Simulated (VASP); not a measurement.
# Ti (I4/mmm) in VASP: single point with PBEsol

Aim: the single point of Ti with PBEsol.

All numbers are computed with VASP 6.6.1; they aren't measurements. Logs are shortened: lines on timing, memory, paths and dates and some standing lists are left out, and cuts for length are marked.

## 1. The cell of the first run

The structure is tetragonal, space group I4/mmm (No. 139). The conventional cell has a = 3.281 Å, b = 3.281 Å, c = 3.031 Å, α = 90.00°, β = 90.00°, γ = 90.00°. Within 3.7 Å of Ti (site symmetry 4/mmm) lie 14 Ti at 2.77 to 3.28 Å.

## 2. Single point, PBEsol

File INCAR:

```
SYSTEM = Ti
ALGO = Normal ; EDIFF = 1E-6
ENCUT = 500 ; GGA = PS
GGA_COMPAT = .False. ; ISIF = 2
ISMEAR = 0 ; LASPH = .True.
LCHARG = .True. ; LELF = .True.
LREAL = .False. ; LVHAR = .True.
LWAVE = .False. ; NBANDS = 12
NELM = 120 ; PREC = Accurate
SIGMA = 0.1
```

File KPOINTS:

```
k-points
0
Gamma
  11 11 22
  0 0 0
```

File POSCAR:

```
Ti
1.0
    3.2805195245      0.0000000000     -0.0000000001
    0.0000000000      3.2805195245      0.0000000001
    1.6402597623     -1.6402597623      1.5156542793
Ti
1
Direct
    0.0000000000      0.0000000000      0.0000000000
```

Potentials or basis: VASP PAW PBE potentials, release 64 (Ti_sv).

Started as:

```console
> cat potpaw_PBE.64/Ti_sv/POTCAR > POTCAR
> mpirun -np 1 vasp_std > vasp.out
```

OUTCAR:

```text
SYSTEM = Ti
   EDIFF = 1E-6
   ENCUT = 500
   GGA = PS
   ISIF = 2
   ISMEAR = 0
   LASPH = .True.
   LREAL = .False.
   NELM = 120
   PREC = Accurate

 ion  position               nearest neighbor table
   1  0.000  0.000  0.000-

  LATTYP: Found a body centered tetragonal cell.
 ALAT       =     3.2805195245
 C/A-ratio  =     0.9240330796

  Lattice vectors:

 A1 = (   1.6402597622,  -1.6402597622,  -1.5156542795)
 A2 = (  -1.6402597623,   1.6402597623,  -1.5156542793)
 A3 = (   1.6402597623,   1.6402597622,   1.5156542794)

Analysis of symmetry for initial positions (statically):
=====================================================================
 Subroutine PRICEL returns:
 Original cell was already a primitive cell.

 Routine SETGRP: Setting up the symmetry group for a
 body centered tetragonal supercell.

 Subroutine GETGRP returns: Found 16 space group operations
 (whereof 16 operations were pure point group operations)
 out of a pool of 16 trial point group operations.

The static configuration has the point symmetry D_4h.

Analysis of symmetry for dynamics (positions and initial velocities):
=====================================================================
 Subroutine PRICEL returns:
 Original cell was already a primitive cell.

 Routine SETGRP: Setting up the symmetry group for a
 body centered tetragonal supercell.

 Subroutine GETGRP returns: Found 16 space group operations
 (whereof 16 operations were pure point group operations)
 out of a pool of 16 trial point group operations.

The dynamic configuration has the point symmetry D_4h.

 Subroutine INISYM returns: Found 16 space group operations
 (whereof 16 operations are pure point group operations),
 and found     1 'primitive' translations

----------------------------------------------------------------------------------------

                                     Primitive cell

  volume of cell :      16.3112

  direct lattice vectors                    reciprocal lattice vectors
     3.280519524  0.000000000 -0.000000000     0.304829766  0.000000000 -0.329890534
     0.000000000  3.280519524  0.000000000     0.000000000  0.304829766  0.329890534
     1.640259762 -1.640259762  1.515654279     0.000000000 -0.000000000  0.659781069

  length of vectors
     3.280519524  3.280519524  2.770940647     0.449164726  0.449164726  0.659781069

  position of ions in fractional coordinates (direct lattice)
     0.000000000  0.000000000  0.000000000

  ion indices of the primitive-cell ions
   primitive index   ion index
                 1           1

----------------------------------------------------------------------------------------

 KPOINTS: k-points

Automatic generation of k-mesh.
 Grid dimensions read from file:
 generate k-points for:   11   11   22

 Generating k-lattice:

  Cartesian coordinates                     Fractional coordinates (reciprocal lattice)
     0.027711797  0.000000000 -0.029990049     0.090909091 -0.000000000  0.000000000
     0.000000000  0.027711797  0.029990049    -0.000000000  0.090909091  0.000000000
     0.000000000 -0.000000000  0.029990049     0.000000000 -0.000000000  0.045454545

  Length of vectors
     0.040833157  0.040833157  0.029990049

  Shift w.r.t. Gamma in fractional coordinates (k-lattice)
     0.000000000  0.000000000  0.000000000

 Subroutine IBZKPT returns following result:
 ===========================================

 Found    252 irreducible k-points:

 Following reciprocal coordinates:
            Coordinates               Weight
  0.000000  0.000000  0.000000      1.000000
  0.090909 -0.000000  0.000000      8.000000
  0.181818 -0.000000  0.000000      8.000000
  0.272727 -0.000000  0.000000      8.000000
  0.363636 -0.000000  0.000000      8.000000
  0.454545  0.000000 -0.000000      8.000000
[... 16 lines left out ...]
 -0.272727  0.181818  0.000000     16.000000
 -0.181818  0.181818 -0.000000      8.000000
 [... further k-points ...]
   k-points           NKPTS =    252   k-points in BZ     NKDIM =    252   number of bands    NBANDS=     12
   number of dos      NEDOS =    301   number of ions     NIONS =      1
   total plane-waves  NPLWV =  11520
   dimension x,y,z NGX =    24 NGY =   24 NGZ =   20
   dimension x,y,z NGXF=    48 NGYF=   48 NGZF=   40
   ions per type =               1
   NGX,Y,Z   is equivalent  to a cutoff of  12.16, 12.16, 12.00 a.u.
   NGXF,Y,Z  is equivalent  to a cutoff of  24.32, 24.32, 24.00 a.u.
 SYSTEM =  Ti
   PREC   = accura    normal or accurate (medium, high low for compatibility)
   ISTART =      0    job   : 0-new  1-cont  2-samecut
   ICHARG =      2    charge: 1-file 2-atom 10-const
   ISPIN  =      1    spin polarized calculation?
   LNONCOLLINEAR =      F non collinear calculations
   LSORBIT =      F    spin-orbit coupling
   LASPH  =      T    aspherical Exc in radial PAW
   ENCUT  =  500.0 eV  36.75 Ry    6.06 a.u.   5.98  5.98  5.05*2*pi/ulx,y,z
   NELM   =    120;   NELMIN=  2; NELMDL= -5     # of ELM steps
   EDIFF  = 0.1E-05   stopping-criterion for ELM
   LREAL  =      F    real-space projection
   EDIFFG = 0.1E-04   stopping-criterion for IOM
   NSW    =      0    number of steps for IOM
   IBRION =     -1    ionic relax: 0-MD 1-quasi-New 2-CG
   NFREE  =      0    steps in history (QN), initial steepest desc. (CG)
   ISIF   =      2    stress and relaxation
   ISYM   =      2    0-nonsym 1-usesym 2-fastsym
   POTIM  = 0.5000    time-step for ionic-motion
   TEBEG  =    0.0;   TEEND  =   0.0 temperature during run
   PSTRESS=    0.0 pullay stress
   NELECT =      12.0000    total number of electrons
   NUPDOWN=      -1.0000    fix difference up-down
   EMIN   =  10.00;   EMAX   =-10.00  energy-range for DOS
   EFERMI =   0.00;   METHOD = LEGACY
   ISMEAR =     0;   SIGMA  =   0.10  broadening in eV -4-tet -1-fermi 0-gaus
   EFERMI_NEDOS =   21; number of points for ismear=-14 and -15
   IALGO  =     38    algorithm
   IMIX   =      4    mixing-type and parameters
     AMIX     =   0.40;   BMIX     =  1.00
     AMIX_MAG =   1.60;   BMIX_MAG =  1.00
  volume/ion in A,a.u.               =      16.31       110.07
  Fermi-wavevector in a.u.,A,eV,Ry     =   1.477883  2.792794 29.717012  2.184139
  Thomas-Fermi vector in A             =   2.592232
   LORBIT       =      0    0 simple, 1 ext, 2 COOP (PROOUT), +10 PAW based schemes
   GGA     = PS    functional components
   LHFCALC =     F    Hartree Fock is set to
   AEXX    =    0.0000 exact exchange contribution
   IVDW    =     0    specifies the selected vdW correction
   LEPSILON=     F    determine dielectric tensor
   LRPA    =     F    only Hartree local field effects (RPA)
 non-spin polarized calculation
 Gauss-broadening in eV      SIGMA  =   0.10
  energy-cutoff  :      500.00
  volume of cell :       16.31
 maximum number of plane-waves:       430
   NGX = 11   NGY = 11   NGZ = 11

 number of electron      11.9999998 magnetization

 Free energy of the ion-electron system (eV)
  ---------------------------------------------------
  ext. energy  EPLUGINS =         0.00000000
  ---------------------------------------------------
  free energy    TOTEN  =        -8.24615938 eV

  energy without entropy =       -8.23527635  energy(sigma->0) =       -8.24071787

 E-fermi :   8.6476     XC(G=0): -11.9350

 val. band max:        8.6455968041   @ k =   0.3636   0.0909   0.0455
 cond. band min:       8.6510747353   @ k =  -0.4545   0.0000   0.1364
 fundamental gap:      0.0054779312
 Fermi energy:         8.6475723078

 k-point     1 :       0.0000    0.0000    0.0000
  band No.  band energies     occupation
      1     -47.5660      2.00000
      2     -23.4338      2.00000
      3     -23.4328      2.00000
      4     -23.4328      2.00000
      5       2.5399      2.00000
      6       9.2599      0.00000
      7       9.9012      0.00000
      8       9.9012      0.00000
      9      11.1392      0.00000
     10      11.8982      0.00000
     11      26.0196      0.00000
     12      26.0196      0.00000

 k-point     2 :       0.0909   -0.0000    0.0000
  band No.  band energies     occupation
      1     -47.5519      2.00000
      2     -23.5028      2.00000
      3     -23.4546      2.00000
      4     -23.4361      2.00000
      5       2.8475      2.00000
      6       9.2695      0.00000
      7       9.8284      0.00000
      8       9.9596      0.00000
      9      11.1534      0.00000
     10      11.7712      0.00000
     11      25.9736      0.00000
     12      26.3423      0.00000

 k-point     3 :       0.1818   -0.0000    0.0000
  band No.  band energies     occupation
      1     -47.5142      2.00000
      2     -23.6861      2.00000
      3     -23.5128      2.00000
      4     -23.4436      2.00000
      5       3.7020      2.00000
      6       9.0030      0.00000
      7       9.5109      0.00000
      8      10.4722      0.00000
      9      11.2720      0.00000
     10      11.6033      0.00000
     11      25.0762      0.00000
     12      25.8789      0.00000

 k-point     4 :       0.2727   -0.0000    0.0000
  band No.  band energies     occupation
      1     -47.4644      2.00000
      2     -23.9201      2.00000
      3     -23.5881      2.00000
      4     -23.4535      2.00000
      5       4.8515      2.00000
      6       8.5597      1.78582
      7       9.1112      0.00000
      8      11.3921      0.00000
      9      11.4774      0.00000
     10      11.6682      0.00000
     11      22.8483      0.00000
     12      24.4996      0.00000

 k-point     5 :       0.3636   -0.0000    0.0000
  band No.  band energies     occupation
      1     -47.4182      2.00000
      2     -24.1295      2.00000
      3     -23.6565      2.00000
      4     -23.4627      2.00000
      5       5.7328      2.00000
      6       8.1694      2.00000
      7       9.2722      0.00000
      8      11.5526      0.00000
      9      12.0034      0.00000
     10      12.4181      0.00000
     11      20.3868      0.00000
     12      23.1367      0.00000
[... 228 lines left out ...]
      1     -47.3817      2.00000
      2     -24.1679      2.00000
      3     -23.7874      2.00000
      4     -23.5242      2.00000
      5       6.6527      2.00000
      6       8.0450      2.00000
      7       8.9732      0.00000
      8      11.5321      0.00000
      9      12.1488      0.00000
     10      14.4904      0.00000
     11      18.6687      0.00000
     12      20.6716      0.00000

 k-point    22 :      -0.3636    0.1818    0.0000
  band No.  band energies     occupation
      1     -47.3792      2.00000
      2     -24.1805      2.00000
      3     -23.7800      2.00000
      4     -23.5344      2.00000
      5       6.6581      2.00000
      6       7.9868      2.00000
      7       9.0317      0.00000
      8      11.4376      0.00000
      9      12.4361      0.00000
     10      14.5048      0.00000
     11      18.4147      0.00000
     12      20.8055      0.00000

 k-point    23 :      -0.2727    0.1818    0.0000
  band No.  band energies     occupation
      1     -47.4003      2.00000
      2     -24.1240      2.00000
      3     -23.7066      2.00000
      4     -23.5344      2.00000
      5       6.4208      2.00000
      6       8.1106      2.00000
      7       8.6822      0.62448
      8      11.2495      0.00000
      9      12.4141      0.00000
     10      13.3377      0.00000
     11      20.3162      0.00000
     12      21.6429      0.00000

 k-point    24 :      -0.1818    0.1818   -0.0000
  band No.  band energies     occupation
      1     -47.4382      2.00000
      2     -24.0013      2.00000
      3     -23.6080      2.00000
      4     -23.5197      2.00000
      5       5.5634      2.00000
      6       8.5399      1.87210
      7       8.5926      1.56324
      8      11.1555      0.00000
      9      12.0739      0.00000
     10      12.1577      0.00000
     11      22.5202      0.00000
     12      23.1492      0.00000

 [... further k-points ...]

------------------------ aborting loop because EDIFF is reached ----------------------------------------

  FORCE on cell =-STRESS in cart. coord.  units (eV):
  Direction    XX          YY          ZZ          XY          YZ          ZX
  --------------------------------------------------------------------------------------
  -------------------------------------------------------------------------------------
  Total        0.2309415      0.2309415     -0.0352315      0.0000000      0.0000000     -0.0000000
  in kB       22.6843977     22.6843977     -3.4606411      0.0000000      0.0000000     -0.0000000
  external PRESSURE =      13.9693848 kB  Pullay stress =       0.0000000 kB

 VOLUME and BASIS-vectors are now :
 -----------------------------------------------------------------------------
  energy-cutoff  :      500.00
  volume of cell :       16.31
      direct lattice vectors                 reciprocal lattice vectors
     3.280519524  0.000000000 -0.000000000     0.304829766  0.000000000 -0.329890534
     0.000000000  3.280519524  0.000000000     0.000000000  0.304829766  0.329890534
     1.640259762 -1.640259762  1.515654279     0.000000000 -0.000000000  0.659781069

 POSITION                                       TOTAL-FORCE (eV/Angst)
 -----------------------------------------------------------------------------------
      0.00000      0.00000      0.00000        -0.000000     -0.000000      0.000000
 -----------------------------------------------------------------------------------
    total drift:                                0.000000     -0.000000      0.000000

  FREE ENERGIE OF THE ION-ELECTRON SYSTEM (eV)
  ---------------------------------------------------
  free  energy   TOTEN  =        -8.2461593844 eV

  energy  without entropy=       -8.2352763519  energy(sigma->0) =       -8.24071787
```

Run time: 22 s. Hardware: 1 thread of Intel Xeon 8481C, shared host; peak memory 0.16 GiB.

Results:

| Quantity | Value |
| --- | --- |
| Free energy | -8.2462 eV |
| Pressure | 1.4 GPa |
| Band gap on the k mesh | zero (bands 6 and 7 overlap by 1.58 eV) |

Stress tensor (GPa, compression positive):
```
 2.27  0.00  0.00
 0.00  2.27  0.00
 0.00  0.00 -0.35
```

Levels at points of the mesh, in eV from the Fermi level:
| k point | band 2 | band 3 | band 4 | band 5 | band 6 | band 7 | band 8 | band 9 | band 10 | band 11 |
| --- | --- | --- | --- | --- | --- | --- | --- | --- | --- | --- |
| (0.00, 0.00, 0.00) | -32.08 | -32.08 | -32.08 | -6.11 | 0.61 | 1.25 | 1.25 | 2.49 | 3.25 | 17.37 |
| (0.00, 0.00, 0.50) | -32.68 | -32.68 | -32.56 | -2.46 | -2.24 | 4.17 | 4.17 | 4.33 | 8.10 | 8.10 |

Caveat: the PAW data sets were made with another functional, which shifts forces and pressure a little.
